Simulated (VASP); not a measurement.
Write the native input for VASP 6.6.1 that does the following.

```
Task                   : single point
Functional             : PBE
Potentials or basis    : VASP PAW PBE potentials, release 64 (Rb_sv, Zr_sv, O)
Cutoff                 : 600 eV
k mesh                 : 6 × 6 × 4
Occupations            : gaussian, width 0.1 eV
Spin                   : collinear spin
Starting moments       : [0.0, 1.0, 0.0, 0.0] μB
Dipole correction      : no
Further INCAR settings : ALGO = Normal; EDIFF = 1e-06; NBANDS = 28
```

The structure of RbZrO2 lies in POSCAR:

```
RbZrO2
1.0
    3.2670514005      0.0000000000      0.0000000000
   -1.6335257003      2.8293495083      0.0000000000
    0.0000000000      0.0000000000      6.7900484984
Rb Zr O
1 1 2
Direct
    0.0000000000      0.0000000000      0.5000000000
    0.0000000000      0.0000000000      0.0000000000
    0.3333333333      0.6666666667      0.1786063181
    0.6666666667      0.3333333333      0.8213936819
```

The input as run:

INCAR

```
PREC = Accurate ; ENCUT = 600
EDIFF = 1E-6 ; ISMEAR = 0
SIGMA = 0.1 ; LREAL = False
LASPH = True ; NELM = 200
ALGO = Normal ; ISIF = 2
LWAVE = False ; LCHARG = False
ISPIN = 2 ; MAGMOM = 0 1 0 0
LORBIT = 11 ; LMAXMIX = 4
GGA = PE ; NBANDS = 28
GGA_COMPAT = False
```

KPOINTS

```
Automatic mesh
0
Gamma
  6 6 4
```

Potentials or basis: VASP PAW PBE potentials, release 64 (Rb_sv, Zr_sv, O).

The run is started by

```bash
$ cat potpaw_PBE.64/Rb_sv/POTCAR potpaw_PBE.64/Zr_sv/POTCAR potpaw_PBE.64/O/POTCAR > POTCAR
$ mpirun -np 1 vasp_std > vasp.out
```

Results of the run:

```yaml
Pressure: 0.3 GPa
Largest_force: 0.034 eV/Å
Net_moment: 0.00 μB per cell
Valence_electrons_inside_the_program's_atomic_spheres: Rb 7.37; Zr 9.72; O 5.00
```

Caveat: the k points lie up to 0.37 Å⁻¹ apart.

Run time: 2.3 min on 1 thread of Intel(R) Xeon(R) Processor (Emerald Rapids), with other jobs on the host, peak memory 0.28 GiB.
